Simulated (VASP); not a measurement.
# Cu (Fm-3m) in VASP: single point with PBE+D4

Aim: the single point of Cu with PBE+D4.

Everything below comes from runs of VASP 6.6.1. Logs are shortened: lines on timing, memory, paths and dates and some standing lists are left out, and cuts for length are marked.

### 1 The cell of the first run

The structure is cubic, space group Fm-3m (No. 225). Conventional cell: a = 3.572 Å, b = 3.572 Å, c = 3.572 Å, α = 90.00°, β = 90.00°, γ = 90.00°. Within 3.3 Å of Cu (site symmetry m-3m) lie 12 Cu at 2.53 Å.

### 2 Single point, PBE+D4

The input, INCAR:

```
SYSTEM = Cu
PREC = Accurate
ENCUT = 600
EDIFF = 1E-6
ISMEAR = 0
SIGMA = 0.1
LREAL = .False.
LASPH = .True.
NELM = 120
ALGO = Normal
ISIF = 2
LWAVE = .False.
LCHARG = .True.
GGA = PE
IVDW = 13
LELF = .True.
LVHAR = .True.
NBANDS = 12
GGA_COMPAT = .False.
```

The input, KPOINTS:

```
Automatic mesh
0
Gamma
  20 20 20
  0 0 0
```

The input, POSCAR:

```
Cu
1.0
    0.0000000000      1.7861594487      1.7861594487
    1.7861594487      0.0000000000      1.7861594487
    1.7861594487      1.7861594487      0.0000000000
Cu
1
Direct
    0.0000000000      0.0000000000      0.0000000000
```

Potentials or basis: VASP PAW PBE potentials, release 64 (Cu).

Run with:

```console
cat potpaw_PBE.64/Cu/POTCAR > POTCAR
mpirun -np 1 vasp_std > vasp.out
```

OUTCAR:

```text
SYSTEM = Cu
   PREC = Accurate
   ENCUT = 600
   EDIFF = 1E-6
   ISMEAR = 0
   LREAL = .False.
   LASPH = .True.
   NELM = 120
   ISIF = 2
   GGA = PE
   IVDW = 13

 ion  position               nearest neighbor table
   1  0.000  0.000  0.000-

  LATTYP: Found a face centered cubic cell.
 ALAT       =     3.5723188974

  Lattice vectors:

 A1 = (   0.0000000000,   1.7861594487,   1.7861594487)
 A2 = (   1.7861594487,   0.0000000000,   1.7861594487)
 A3 = (   1.7861594487,   1.7861594487,   0.0000000000)

Analysis of symmetry for initial positions (statically):
=====================================================================
 Subroutine PRICEL returns:
 Original cell was already a primitive cell.

 Routine SETGRP: Setting up the symmetry group for a
 face centered cubic supercell.

 Subroutine GETGRP returns: Found 48 space group operations
 (whereof 48 operations were pure point group operations)
 out of a pool of 48 trial point group operations.

The static configuration has the point symmetry O_h .

Analysis of symmetry for dynamics (positions and initial velocities):
=====================================================================
 Subroutine PRICEL returns:
 Original cell was already a primitive cell.

 Routine SETGRP: Setting up the symmetry group for a
 face centered cubic supercell.

 Subroutine GETGRP returns: Found 48 space group operations
 (whereof 48 operations were pure point group operations)
 out of a pool of 48 trial point group operations.

The dynamic configuration has the point symmetry O_h .

 Subroutine INISYM returns: Found 48 space group operations
 (whereof 48 operations are pure point group operations),
 and found     1 'primitive' translations

----------------------------------------------------------------------------------------

                                     Primitive cell

  volume of cell :      11.3970

  direct lattice vectors                    reciprocal lattice vectors
     0.000000000  1.786159449  1.786159449    -0.279930216  0.279930216  0.279930216
     1.786159449  0.000000000  1.786159449     0.279930216 -0.279930216  0.279930216
     1.786159449  1.786159449  0.000000000     0.279930216  0.279930216 -0.279930216

  length of vectors
     2.526010917  2.526010917  2.526010917     0.484853356  0.484853356  0.484853356

  position of ions in fractional coordinates (direct lattice)
     0.000000000  0.000000000  0.000000000

  ion indices of the primitive-cell ions
   primitive index   ion index
                 1           1

----------------------------------------------------------------------------------------

[... 82 lines left out ...]
   EMIN   =  10.00;   EMAX   =-10.00  energy-range for DOS
   EFERMI =   0.00;   METHOD = LEGACY
   ISMEAR =     0;   SIGMA  =   0.10  broadening in eV -4-tet -1-fermi 0-gaus
   EFERMI_NEDOS =   21; number of points for ismear=-14 and -15
   IALGO  =     38    algorithm
   IMIX   =      4    mixing-type and parameters
     AMIX     =   0.40;   BMIX     =  1.00
     AMIX_MAG =   1.60;   BMIX_MAG =  1.00
  volume/ion in A,a.u.               =      11.40        76.91
  Fermi-wavevector in a.u.,A,eV,Ry     =   1.617865  3.057321 35.613057  2.617486
  Thomas-Fermi vector in A             =   2.712220
   LORBIT       =      0    0 simple, 1 ext, 2 COOP (PROOUT), +10 PAW based schemes
   GGA     = PE    functional components
   LHFCALC =     F    Hartree Fock is set to
   AEXX    =    0.0000 exact exchange contribution
   IVDW    =    13    specifies the selected vdW correction
   LEPSILON=     F    determine dielectric tensor
   LRPA    =     F    only Hartree local field effects (RPA)
 non-spin polarized calculation
 Gauss-broadening in eV      SIGMA  =   0.10
  energy-cutoff  :      600.00
  volume of cell :       11.40
 maximum number of plane-waves:       392
   NGX =  9   NGY =  9   NGZ =  9

 number of electron      11.0000013 magnetization

 Free energy of the ion-electron system (eV)
  ---------------------------------------------------
  ext. energy  EPLUGINS =         0.00000000
  ---------------------------------------------------
  free energy    TOTEN  =        -3.71463301 eV

  energy without entropy =       -3.71336221  energy(sigma->0) =       -3.71399761

 E-fermi :   8.0121     XC(G=0): -12.9340

 val. band max:        8.0107592824   @ k =   0.5000   0.2500   0.1000
 cond. band min:       8.0601581915   @ k =  -0.4500   0.1000   0.0000
 fundamental gap:      0.0493989091
 Fermi energy:         8.0120935632

 k-point     1 :       0.0000    0.0000    0.0000
  band No.  band energies     occupation
      1      -1.5905      2.00000
      2       4.8982      2.00000
      3       4.8982      2.00000
      4       4.8982      2.00000
      5       5.7671      2.00000
      6       5.7671      2.00000
      7      30.9141      0.00000
      8      33.8382      0.00000
      9      33.8382      0.00000
     10      33.8382      0.00000
     11      36.3644      0.00000
     12      36.3644      0.00000
[... 331 lines left out ...]
 k-point    24 :      -0.3500    0.0500    0.0000
  band No.  band energies     occupation
      1       2.2950      2.00000
      2       4.9245      2.00000
      3       4.9668      2.00000
      4       5.0921      2.00000
      5       6.0995      2.00000
      6       6.3941      2.00000
      7      15.5317      0.00000
      8      28.2378      0.00000
      9      30.6161      0.00000
     10      31.7972      0.00000
     11      34.0174      0.00000
     12      35.8173      0.00000

 [... further k-points ...]

------------------------ aborting loop because EDIFF is reached ----------------------------------------

  DFT-D4 for vdW energy calculation

  Edisp (eV):   -0.57935

  FORCE on cell =-STRESS in cart. coord.  units (eV):
  Direction    XX          YY          ZZ          XY          YZ          ZX
  --------------------------------------------------------------------------------------
  -------------------------------------------------------------------------------------
  Total       0.05102     0.05102     0.05102    -0.00000    -0.00000     0.00000
  in kB       7.17214     7.17214     7.17214    -0.00000    -0.00000     0.00000
  external pressure =        7.17 kB  Pullay stress =        0.00 kB

 VOLUME and BASIS-vectors are now :
 -----------------------------------------------------------------------------
  energy-cutoff  :      600.00
  volume of cell :       11.40
      direct lattice vectors                 reciprocal lattice vectors
     0.000000000  1.786159449  1.786159449    -0.279930216  0.279930216  0.279930216
     1.786159449  0.000000000  1.786159449     0.279930216 -0.279930216  0.279930216
     1.786159449  1.786159449  0.000000000     0.279930216  0.279930216 -0.279930216

 POSITION                                       TOTAL-FORCE (eV/Angst)
 -----------------------------------------------------------------------------------
      0.00000      0.00000      0.00000         0.000000      0.000000      0.000000
 -----------------------------------------------------------------------------------
    total drift:                                0.000000      0.000000      0.000000

  FREE ENERGIE OF THE ION-ELECTRON SYSTEM (eV)
  ---------------------------------------------------
  free  energy   TOTEN  =        -4.2939786475 eV

  energy  without entropy=       -4.2927078444  energy(sigma->0) =       -4.29334325
```

OSZICAR:

```text
N       E                     dE             d eps       ncg     rms          rms(c)
DAV:   1     0.448415201980E+02    0.44842E+02   -0.59606E+03  6952   0.175E+03
DAV:   2    -0.307088538891E+01   -0.47912E+02   -0.44362E+02  6376   0.217E+02
DAV:   3    -0.462127584218E+01   -0.15504E+01   -0.15375E+01  7160   0.433E+01
DAV:   4    -0.463143795260E+01   -0.10162E-01   -0.10161E-01  6992   0.309E+00
DAV:   5    -0.463152769200E+01   -0.89739E-04   -0.89738E-04  7364   0.296E-01    0.772E+00
DAV:   6    -0.406721388638E+01    0.56431E+00   -0.13994E+01  7356   0.725E+01    0.371E+00
DAV:   7    -0.372846456971E+01    0.33875E+00   -0.21397E+00  7332   0.282E+01    0.626E-01
DAV:   8    -0.371589783811E+01    0.12567E-01   -0.45420E-03  7684   0.808E-01    0.267E-01
DAV:   9    -0.371463040795E+01    0.12674E-02   -0.76001E-03  7844   0.155E+00    0.278E-02
DAV:  10    -0.371463423978E+01   -0.38318E-05   -0.29912E-05  8968   0.908E-02    0.810E-03
DAV:  11    -0.371463287889E+01    0.13609E-05   -0.87188E-07  5132   0.180E-02    0.230E-04
DAV:  12    -0.371463301496E+01   -0.13607E-06   -0.57884E-08  3660   0.287E-03
   1 F= -.42939786E+01 E0= -.42933432E+01  d E =-.127080E-02
```

stdout:

```text
POSCAR found type information on POSCAR Cu
 POSCAR found :  1 types and       1 ions
 scaLAPACK will be used
 LDA part: xc-table for (Slater+PW92), standard interpolation
 POSCAR, INCAR and KPOINTS ok, starting setup
 FFT: planning ... GRIDC
 FFT: planning ... GRID_SOFT
 FFT: planning ... GRID
 WAVECAR not read
 entering main loop
```

Run time: 29 s. Hardware: 1 thread of Intel Xeon 8481C, shared host; peak memory 0.16 GiB.

Results:

```
Free energy                : -4.2940 eV
Pressure                   : 0.7 GPa
Band gap on the k mesh     : zero (an odd number of electrons rules out a gap without spin polarisation)
Dispersion energy per atom : -0.579 eV
```

The gap in the log of VASP goes by the Fermi energy; the results here count the filled bands.